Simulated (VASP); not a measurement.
# CoPtO2 (R-3m) in VASP: single point with PBE+U

Aim: the single point of CoPtO2 with PBE+U.

Program: VASP 6.6.1. These are calculated values, not measurements. Logs are shortened: lines on timing, memory, paths and dates and some standing lists are left out, and cuts for length are marked.

### 1 The cell of the first run

The structure is trigonal, space group R-3m (No. 166). Conventional cell: a = 2.858 Å, b = 2.858 Å, c = 17.900 Å, α = 90.00°, β = 90.00°, γ = 120.00°. Within 2.5 Å of Co (site symmetry -3m) lie 6 O at 1.92 Å. Pt (site symmetry -3m) has 2 O at 2.00 Å within 2.7 Å. O (site symmetry 3m) has 3 Co at 1.92 Å and 1 Pt at 2.00 Å and 3 O at 2.56 Å within 2.6 Å.

### 2 Single point, PBE+U

Contents of INCAR:

```
PREC = Accurate
ENCUT = 520
EDIFF = 1E-6
ISMEAR = 0
SIGMA = 0.1
LREAL = False
LASPH = True
NELM = 150
ALGO = Normal
ISIF = 2
LWAVE = False
LCHARG = True
LMAXMIX = 4
LDAU = True
LDAUTYPE = 2
LDAUL = 2 -1 -1
LDAUU = 3.32 0 0
LDAUJ = 0 0 0
LDAUPRINT = 1
GGA = PE
LELF = True
LVHAR = True
NBANDS = 24
```

Contents of KPOINTS:

```
regular mesh
0
Gamma
  18 18 18
```

Contents of POSCAR:

```
CoPtO2
1.0
    1.4288596863      0.8249525245      5.9666182799
   -1.4288596863      0.8249525245      5.9666182799
    0.0000000000     -1.6499050491      5.9666182799
Co Pt O
1 1 2
Direct
    0.5000000000      0.5000000000      0.5000000000
    0.0000000000      0.0000000000      0.0000000000
    0.8880260229      0.8880260229      0.8880260229
    0.1119739771      0.1119739771      0.1119739771
```

Potentials or basis: VASP PAW PBE potentials, release 64 (Co, Pt, O).

Command:

```console
cat potpaw_PBE.64/Co/POTCAR potpaw_PBE.64/Pt/POTCAR potpaw_PBE.64/O/POTCAR > POTCAR
mpirun -np 1 vasp_std > vasp.out
```

OUTCAR:

```text
PREC = Accurate
   ENCUT = 520
   EDIFF = 1E-6
   ISMEAR = 0
   LREAL = False
   LASPH = True
   NELM = 150
   ISIF = 2
   GGA = PE

 ion  position               nearest neighbor table
   1  0.500  0.500  0.500-   4 1.92   4 1.92   3 1.92   3 1.92   4 1.92   3 1.92
   2  0.000  0.000  0.000-   3 2.00   4 2.00
   3  0.888  0.888  0.888-   1 1.92   1 1.92   1 1.92   2 2.00
   4  0.112  0.112  0.112-   1 1.92   1 1.92   1 1.92   2 2.00

  LATTYP: Found a trigonal (rhomboedric) cell.
 ALAT       =     6.1905347401
 COS(alpha) =     0.8934501526

  Lattice vectors:

 A1 = (   1.4288596863,   0.8249525245,   5.9666182799)
 A2 = (  -1.4288596863,   0.8249525245,   5.9666182799)
 A3 = (   0.0000000000,  -1.6499050491,   5.9666182799)

Analysis of symmetry for initial positions (statically):
=====================================================================
 Subroutine PRICEL returns:
 Original cell was already a primitive cell.

 Routine SETGRP: Setting up the symmetry group for a
 trigonal (rhombohedral) supercell.

 Subroutine GETGRP returns: Found 12 space group operations
 (whereof 12 operations were pure point group operations)
 out of a pool of 12 trial point group operations.

The static configuration has the point symmetry D_3d.

Analysis of symmetry for dynamics (positions and initial velocities):
=====================================================================
 Subroutine PRICEL returns:
 Original cell was already a primitive cell.

 Routine SETGRP: Setting up the symmetry group for a
 trigonal (rhombohedral) supercell.

 Subroutine GETGRP returns: Found 12 space group operations
 (whereof 12 operations were pure point group operations)
 out of a pool of 12 trial point group operations.

The dynamic configuration has the point symmetry D_3d.

 Subroutine INISYM returns: Found 12 space group operations
 (whereof 12 operations are pure point group operations),
 and found     1 'primitive' translations

----------------------------------------------------------------------------------------

                                     Primitive cell

  volume of cell :      42.1986

  direct lattice vectors                    reciprocal lattice vectors
     1.428859686  0.824952525  5.966618280     0.349929391  0.202031828  0.055866375
    -1.428859686  0.824952525  5.966618280    -0.349929391  0.202031828  0.055866375
     0.000000000 -1.649905049  5.966618280     0.000000000 -0.404063656  0.055866375

  length of vectors
     6.190534740  6.190534740  6.190534740     0.407907453  0.407907453  0.407907453

  position of ions in fractional coordinates (direct lattice)
     0.500000000  0.500000000  0.500000000
     0.000000000  0.000000000  0.000000000
     0.888026023  0.888026023  0.888026023
     0.111973977  0.111973977  0.111973977

  ion indices of the primitive-cell ions
   primitive index   ion index
                 1           1
                 2           2
                 3           3
                 4           4

----------------------------------------------------------------------------------------

 KPOINTS: regular mesh

Automatic generation of k-mesh.
 Grid dimensions read from file:
 generate k-points for:   18   18   18

 Generating k-lattice:

  Cartesian coordinates                     Fractional coordinates (reciprocal lattice)
     0.019440522  0.011223990  0.003103687     0.055555556  0.000000000 -0.000000000
[... 38 lines left out ...]
 -0.277778  0.055556  0.000000     12.000000
 -0.222222  0.055556  0.000000     12.000000
 [... further k-points ...]
   k-points           NKPTS =    580   k-points in BZ     NKDIM =    580   number of bands    NBANDS=     24
   number of dos      NEDOS =    301   number of ions     NIONS =      4
   total plane-waves  NPLWV = 110592
   dimension x,y,z NGX =    48 NGY =   48 NGZ =   48
   dimension x,y,z NGXF=    96 NGYF=   96 NGZF=   96
   ions per type =               1   1   2
   NGX,Y,Z   is equivalent  to a cutoff of  12.89, 12.89, 12.89 a.u.
   NGXF,Y,Z  is equivalent  to a cutoff of  25.78, 25.78, 25.78 a.u.
 SYSTEM =  unknown system
   PREC   = accura    normal or accurate (medium, high low for compatibility)
   ISTART =      0    job   : 0-new  1-cont  2-samecut
   ICHARG =      2    charge: 1-file 2-atom 10-const
   ISPIN  =      1    spin polarized calculation?
   LNONCOLLINEAR =      F non collinear calculations
   LSORBIT =      F    spin-orbit coupling
   LASPH  =      T    aspherical Exc in radial PAW
   ENCUT  =  520.0 eV  38.22 Ry    6.18 a.u.  11.51 11.51 11.51*2*pi/ulx,y,z
   NELM   =    150;   NELMIN=  2; NELMDL= -5     # of ELM steps
   EDIFF  = 0.1E-05   stopping-criterion for ELM
   LREAL  =      F    real-space projection
[... 7 lines left out ...]
   TEBEG  =    0.0;   TEEND  =   0.0 temperature during run
   PSTRESS=    0.0 pullay stress
   NELECT =      31.0000    total number of electrons
   NUPDOWN=      -1.0000    fix difference up-down
   EMIN   =  10.00;   EMAX   =-10.00  energy-range for DOS
   EFERMI =   0.00;   METHOD = LEGACY
   ISMEAR =     0;   SIGMA  =   0.10  broadening in eV -4-tet -1-fermi 0-gaus
   EFERMI_NEDOS =   21; number of points for ismear=-14 and -15
   IALGO  =     38    algorithm
   IMIX   =      4    mixing-type and parameters
     AMIX     =   0.40;   BMIX     =  1.00
     AMIX_MAG =   1.60;   BMIX_MAG =  1.00
  volume/ion in A,a.u.               =      10.55        71.19
  Fermi-wavevector in a.u.,A,eV,Ry     =   1.477166  2.791439 29.688187  2.182020
  Thomas-Fermi vector in A             =   2.591604
   LORBIT       =      0    0 simple, 1 ext, 2 COOP (PROOUT), +10 PAW based schemes
 LDA+U is selected, type is set to LDAUTYPE =  2
   angular momentum for each species LDAUL =     2   -1   -1
   U (eV)           for each species LDAUU =   3.3  0.0  0.0
   J (eV)           for each species LDAUJ =   0.0  0.0  0.0
   GGA     = PE    functional components
   LHFCALC =     F    Hartree Fock is set to
   AEXX    =    0.0000 exact exchange contribution
   IVDW    =     0    specifies the selected vdW correction
   LEPSILON=     F    determine dielectric tensor
   LRPA    =     F    only Hartree local field effects (RPA)
 non-spin polarized calculation
 Gauss-broadening in eV      SIGMA  =   0.10
  energy-cutoff  :      520.00
  volume of cell :       42.20
 maximum number of plane-waves:      1163
 NGX is ok and might be reduce to    48
   NGX = 23   NGY = 23   NGZ = 23

atom =   1  type =  1  l = 2

 onsite density matrix

spin component  1

  0.7764 -0.0000 -0.0000  0.2690  0.0000
 -0.0000  0.5847 -0.0000  0.0000  0.2690
 -0.0000 -0.0000  0.9666 -0.0000  0.0000
  0.2690  0.0000 -0.0000  0.5847  0.0000
  0.0000  0.2690  0.0000  0.0000  0.7764

spin component  2

  0.7764 -0.0000 -0.0000  0.2690  0.0000
 -0.0000  0.5847 -0.0000  0.0000  0.2690
 -0.0000 -0.0000  0.9666 -0.0000  0.0000
  0.2690  0.0000 -0.0000  0.5847  0.0000
  0.0000  0.2690  0.0000  0.0000  0.7764

 occupancies and eigenvectors

  o =  0.3950  v =  0.5763  0.0000  0.0000 -0.8172 -0.0000  0.0000  0.0000  0.0000  0.0000  0.0000      0.0000  0.0000  0.0000  0.0000  0.0000  0.0000  0.0000  0.0000  0.0000  0.0000
  o =  0.3950  v =  0.0000  0.0000  0.0000  0.0000  0.0000  0.5763  0.0000  0.0000 -0.8172 -0.0000      0.0000  0.0000  0.0000  0.0000  0.0000  0.0000  0.0000  0.0000  0.0000  0.0000
  o =  0.3950  v =  0.0000  0.8172  0.0000 -0.0000 -0.5763  0.0000  0.0000  0.0000  0.0000  0.0000      0.0000  0.0000  0.0000  0.0000  0.0000  0.0000  0.0000  0.0000  0.0000  0.0000
  o =  0.3950  v =  0.0000  0.0000  0.0000  0.0000  0.0000  0.0000  0.8172  0.0000 -0.0000 -0.5763      0.0000  0.0000  0.0000  0.0000  0.0000  0.0000  0.0000  0.0000  0.0000  0.0000
  o =  0.9661  v =  0.0000  0.0000  0.0000  0.0000  0.0000 -0.8172  0.0000  0.0000 -0.5763 -0.0000      0.0000  0.0000  0.0000  0.0000  0.0000  0.0000  0.0000  0.0000  0.0000  0.0000
  o =  0.9661  v = -0.8172  0.0000  0.0000 -0.5763 -0.0000  0.0000  0.0000  0.0000  0.0000  0.0000      0.0000  0.0000  0.0000  0.0000  0.0000  0.0000  0.0000  0.0000  0.0000  0.0000
  o =  0.9661  v =  0.0000  0.5763 -0.0000 -0.0000  0.8172  0.0000  0.0000  0.0000  0.0000  0.0000      0.0000  0.0000  0.0000  0.0000  0.0000  0.0000  0.0000  0.0000  0.0000  0.0000
  o =  0.9661  v =  0.0000  0.0000  0.0000  0.0000  0.0000  0.0000  0.5763 -0.0000 -0.0000  0.8172      0.0000  0.0000  0.0000  0.0000  0.0000  0.0000  0.0000  0.0000  0.0000  0.0000
  o =  0.9666  v =  0.0000  0.0000  1.0000  0.0000  0.0000  0.0000  0.0000  0.0000  0.0000  0.0000      0.0000  0.0000  0.0000  0.0000  0.0000  0.0000  0.0000  0.0000  0.0000  0.0000
  o =  0.9666  v =  0.0000  0.0000  0.0000  0.0000  0.0000  0.0000  0.0000  1.0000  0.0000  0.0000      0.0000  0.0000  0.0000  0.0000  0.0000  0.0000  0.0000  0.0000  0.0000  0.0000

 number of electron      30.9999996 magnetization

 Free energy of the ion-electron system (eV)
  ---------------------------------------------------
  ext. energy  EPLUGINS =         0.00000000
  ---------------------------------------------------
  free energy    TOTEN  =       -24.41034316 eV

  energy without entropy =      -24.40714076  energy(sigma->0) =      -24.40874196

 E-fermi :   8.2056     XC(G=0): -12.5087

 val. band max:        8.1821710756   @ k =  -0.3333   0.5000   0.2778
 cond. band min:       8.2627580619   @ k =  -0.2778  -0.2778   0.2222
 fundamental gap:      0.0805869863
 Fermi energy:         8.2055895959

 k-point     1 :       0.0000    0.0000    0.0000
  band No.  band energies     occupation
      1     -12.9886      2.00000
      2     -11.1755      2.00000
      3      -1.2550      2.00000
      4       1.4828      2.00000
      5       1.9733      2.00000
      6       1.9733      2.00000
[... 637 lines left out ...]
     23      21.8613      0.00000
     24      22.3578      0.00000

 [... further k-points ...]

------------------------ aborting loop because EDIFF is reached ----------------------------------------

  FORCE on cell =-STRESS in cart. coord.  units (eV):
  Direction    XX          YY          ZZ          XY          YZ          ZX
  --------------------------------------------------------------------------------------
  -------------------------------------------------------------------------------------
  Total       -0.3819662     -0.3819662     -0.0422478      0.0000000      0.0000000      0.0000000
  in kB      -14.5023201    -14.5023201     -1.6040442      0.0000000      0.0000000      0.0000000
  external PRESSURE =     -10.2028948 kB  Pullay stress =       0.0000000 kB

 VOLUME and BASIS-vectors are now :
 -----------------------------------------------------------------------------
  energy-cutoff  :      520.00
  volume of cell :       42.20
      direct lattice vectors                 reciprocal lattice vectors
     1.428859686  0.824952525  5.966618280     0.349929391  0.202031828  0.055866375
    -1.428859686  0.824952525  5.966618280    -0.349929391  0.202031828  0.055866375
     0.000000000 -1.649905049  5.966618280     0.000000000 -0.404063656  0.055866375

 POSITION                                       TOTAL-FORCE (eV/Angst)
 -----------------------------------------------------------------------------------
      0.00000     -0.00000      8.94993         0.000000      0.000000     -0.000000
      0.00000      0.00000      0.00000         0.000000      0.000000     -0.000000
      0.00000     -0.00000     15.89554         0.000000      0.000000     -0.098499
      0.00000     -0.00000      2.00432         0.000000     -0.000000      0.098499
 -----------------------------------------------------------------------------------
    total drift:                               -0.000000      0.000000     -0.000000

  FREE ENERGIE OF THE ION-ELECTRON SYSTEM (eV)
  ---------------------------------------------------
  free  energy   TOTEN  =       -24.4103431623 eV

  energy  without entropy=      -24.4071407612  energy(sigma->0) =      -24.40874196
```

Wall time 41 min (1 thread of Oxide Virtual Turin-like, shared host); peak memory 0.78 GiB.

Results:

- Free energy: -24.4103 eV
- Pressure: -1.0 GPa
- Largest force: 0.098 eV/Å
- Band gap on the k mesh: zero (an odd number of electrons rules out a gap without spin polarisation)

Forces in eV/Å, atoms in the order of the input:
```
Co   0.000  0.000  0.000
Pt   0.000  0.000  0.000
O    0.000  0.000 -0.098
O    0.000  0.000  0.098
```

Stress tensor (GPa, compression positive):
```
-1.45  0.00  0.00
 0.00 -1.45  0.00
 0.00  0.00 -0.16
```

Eigenvalues of the final occupation matrices:
```tsv
site	spin	trace	eigenvalues
site 1 d	1	3.69	0.39 0.39 0.97 0.97 0.97
site 1 d	2	3.69	0.39 0.39 0.97 0.97 0.97
```

Caveat: spin-orbit coupling is left out, which moves the levels of the heavy elements; an odd number of electrons without spin polarisation forces a metal; a magnetic or distorted state may lie lower; the run has no spin polarisation; U without spin polarisation on a metal has little footing. Spin polarisation is off, so any magnetic state and its effect on volume and gap are missing.
